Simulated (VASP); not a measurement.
Here is a VASP 6.6.1 calculation.

The input INCAR:

```
ALGO = Normal
EDIFF = 1E-6
ENCUT = 600
GGA = PE
GGA_COMPAT = F
ISIF = 2
ISMEAR = 0
LASPH = T
LCHARG = F
LREAL = F
LWAVE = F
NBANDS = 31
NELM = 120
PREC = Accurate
SIGMA = 0.15
```

Contents of KPOINTS:

```
k-points
0
Gamma
  2 2 2
```

Contents of POSCAR:

```
Mg3CdSe4
1.0
    5.5970478806      0.0000000000      0.0000000000
    0.0000000000      5.5970478806      0.0000000000
    0.0000000000      0.0000000000      5.5970478806
Mg Cd Se
3 1 4
Direct
    0.5000000000      0.0000000000      0.5000000000
    0.5000000000      0.5000000000      0.0000000000
    0.0000000000      0.5000000000      0.5000000000
    0.0000000000      0.0000000000      0.0000000000
    0.5000000000      0.0000000000      0.0000000000
    0.5000000000      0.5000000000      0.5000000000
    0.0000000000      0.5000000000      0.0000000000
    0.0000000000      0.0000000000      0.5000000000
```

Potentials or basis: VASP PAW PBE potentials, release 64 (Mg, Cd, Se).

Launch:

```bash
$ cat potpaw_PBE.64/Mg/POTCAR potpaw_PBE.64/Cd/POTCAR potpaw_PBE.64/Se/POTCAR > POTCAR
$ mpirun -np 1 vasp_std > vasp.out
```

Q: What does it give for the band gap on the k mesh?

A: Zero (bands 21 and 22 overlap by 0.13 eV).

Q: Predict the pressure.

A: 0.0 GPa.

Caveat: the k points lie up to 0.56 Å⁻¹ apart; semilocal functionals underestimate gaps, and a narrow one can read as zero.

The PBE single point behind this (8 atoms in its input) took 36 s (wall time) on one MPI rank of Intel Xeon 8481C. The host was shared with other jobs.
